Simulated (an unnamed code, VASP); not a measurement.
SiO2: VASP beside the unnamed code

Contents of POSCAR:

```
SiO2
1.0
   -2.5681223587      2.5681223587      3.6578437059
    2.5681223587     -2.5681223587      3.6578437059
    2.5681223587      2.5681223587     -3.6578437059
Si O
2 4
Direct
    0.0000000000      0.0000000000      0.0000000000
    0.7500000000      0.2500000000      0.5000000000
    0.9409316564      0.6250000000      0.8159316564
    0.3750000000      0.1909316564      0.3159316564
    0.8090683436      0.1250000000      0.1840683436
    0.8750000000      0.0590683436      0.6840683436
```

The input INCAR.step1:

```
SYSTEM = SiO2
  PREC = Accurate
  ENCUT = 520
  ISMEAR = 0
  SIGMA = 0.01
  LREAL = .FALSE.
  LASPH = .TRUE.
  NELM = 100
  NBANDS = 25
  GGA = PE
  ALGO = Normal
  EDIFF = 1E-4
  LWAVE = .TRUE.
  LCHARG = .FALSE.
```

File INCAR.step2:

```
SYSTEM = SiO2
  PREC = Accurate
  ENCUT = 520
  EDIFF = 1E-7
  ISMEAR = 0
  SIGMA = 0.01
  LREAL = .FALSE.
  LASPH = .TRUE.
  NELM = 100
  ALGO = Normal
  ISIF = 2
  LWAVE = .FALSE.
  LCHARG = .FALSE.
  METAGGA = R2SCAN
  LMIXTAU = .TRUE.
  NBANDS = 25
  ISTART = 1
```

The input KPOINTS:

```
regular mesh
0
G
  8 8 8
  0 0 0
```

Input for the unnamed code:

```yaml
crystal:
  lattice:
    - [-2.5681223587, 2.5681223587, 3.6578437059]
    - [2.5681223587, -2.5681223587, 3.6578437059]
    - [2.5681223587, 2.5681223587, -3.6578437059]
  atoms:
    - { symbol: Si, position: [0.0, 0.0, 0.0] }
    - { symbol: Si, position: [0.75, 0.25, 0.5] }
    - { symbol: O, position: [0.9409316564, 0.625, 0.8159316564] }
    - { symbol: O, position: [0.375, 0.1909316564, 0.3159316564] }
    - { symbol: O, position: [0.8090683436, 0.125, 0.1840683436] }
    - { symbol: O, position: [0.875, 0.0590683436, 0.6840683436] }
kpoints:
  mp_grid: { grid: [8, 8, 8] }
  band_path:
    path:
      - [0.0, 0.0, 0.0]
      - [0.0, 0.0, 0.5]
      - [0.25, 0.25, 0.25]
      - [0.0, 0.5, 0.0]
      - [0.5, 0.5, -0.5]
      - [0.3641756915, 0.6358243085, -0.3641756915]
      - [-0.3641756915, 0.3641756915, 0.3641756915]
      - [-0.2283513829, 0.2283513829, 0.5]
      - [0.5, 0.5, -0.2283513829]
    npoints: 1
hamiltonian:
  xc: r2scan
scf:
  occupations: { method: fixed }
  n_extra_bands: 5
output:
  forces: true
  stress: true
  eigenvalues: true
```

Change from the starting cell: biaxial_xy strain +3.9%.

Alike in both runs: task single point; functional r2SCAN; k mesh 8 × 8 × 8; no spin polarisation.

|  | VASP | unnamed code |
| --- | --- | --- |
| version | VASP 6.6.1 | unnamed code |
| potentials or method | VASP PAW PBE potentials, release 64 (Si, O) | plane waves, PAW |
| plane-wave cutoff (eV) | 520 | 500 |
| occupations | gaussian, width 0.01 eV | fixed |
| valence electrons in the cell | 32 | 32 |

VASP gave:

| Property | Result |
| --- | --- |
| gap on the k mesh at the Fermi level (eV) | 6.27 |
| pressure (GPa) | -1.3 |
| traceless stress, the component that is largest in VASP (GPa) | 0.48 |

Question: Estimate the unnamed code's values.

Answer: gap on the k mesh at the Fermi level (eV): 6.27; pressure (GPa): -1.5; traceless stress, the component that is largest in VASP (GPa): 0.47.

VASP's potentials were made for PBE, not for r2SCAN.

Run times:

- unnamed code: 8.2 s of wall time on 4 threads of an Intel Xeon Platinum 8259CL (Skylake/Cascade Lake), started by `dft run input.yaml --threads 4 --pin off --max-ram 5529MiB --backend cpu --events-out ev --progress --plain --runs-dir out`.

Each time is that of a single run on a host shared with other jobs, which can slow it. A time includes anything else that the run computed. The unnamed code was a development build.
